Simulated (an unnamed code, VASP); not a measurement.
# Two plane-wave programs on VO3

```
CELL_PARAMETERS angstrom
-1.58666 1.58666 3.54423
1.58666 -1.58666 3.54423
1.58666 1.58666 -3.54423
ATOMIC_POSITIONS crystal
V 0.00000 0.00000 0.00000
O 0.50000 0.50000 0.00000
O 0.25000 0.75000 0.50000
O 0.75000 0.25000 0.50000
```

Alike in both runs: task relaxation of cell and atoms; functional PBE; k mesh 8 × 8 × 8; occupations gaussian, width 0.1 eV; collinear spin.

|  | VASP | unnamed code |
| --- | --- | --- |
| version | VASP 6.6.1 | unnamed code |
| potentials or method | VASP PAW PBE potentials, release 64 (V_sv, O) | scalar-relativistic, plane waves, PAW |
| plane-wave cutoff (eV) | 600 | 420 |
| valence electrons in the cell | 31 | 31 |

The unnamed code gave:

```
gap on the k mesh at the Fermi level, each at its own relaxed structure (eV)  : none
net moment per atom (μB)                                                      : 0.25
size of the moment on the site where the two differ most (μB)                 : 0.87
relaxed volume (Å³/atom)                                                      : 7.95
relaxed length of the cell vector where the two differ most in proportion (Å) : 3.738
```

Q: Which values does VASP return?

A: gap on the k mesh at the Fermi level, each at its own relaxed structure (eV): none; net moment per atom (μB): 0.00; size of the moment on the site where the two differ most (μB): 0.00; relaxed volume (Å³/atom): 7.82; relaxed length of the cell vector where the two differ most in proportion (Å): 3.756.

The net moments are unlike, so the other rows may belong to different states. Site moments also hang on the region over which each program counts them. A gap of «none» marks a metal or a gap that the smearing closes.

How long it took:

|  | VASP | unnamed code |
| --- | --- | --- |
| wall time | not given | 98 s |
| run on | 1 core | 1 thread |
| processor | AMD EPYC 7R13 (Zen 3) | Intel Xeon Platinum 8259CL (Skylake/Cascade Lake) |
| launch command | `mpirun -np 1 vasp_std > vasp.out` | `dft run input.yaml --threads 1 --pin off --max-ram 2560MiB --backend cpu --events-out ev --progress --plain --runs-dir out` |

Each time is that of a single run on a shared host, so it is rough. The unnamed code's time covers its whole relaxation, of 10 steps. The unnamed code was a development build. These times show the scale of the cost.
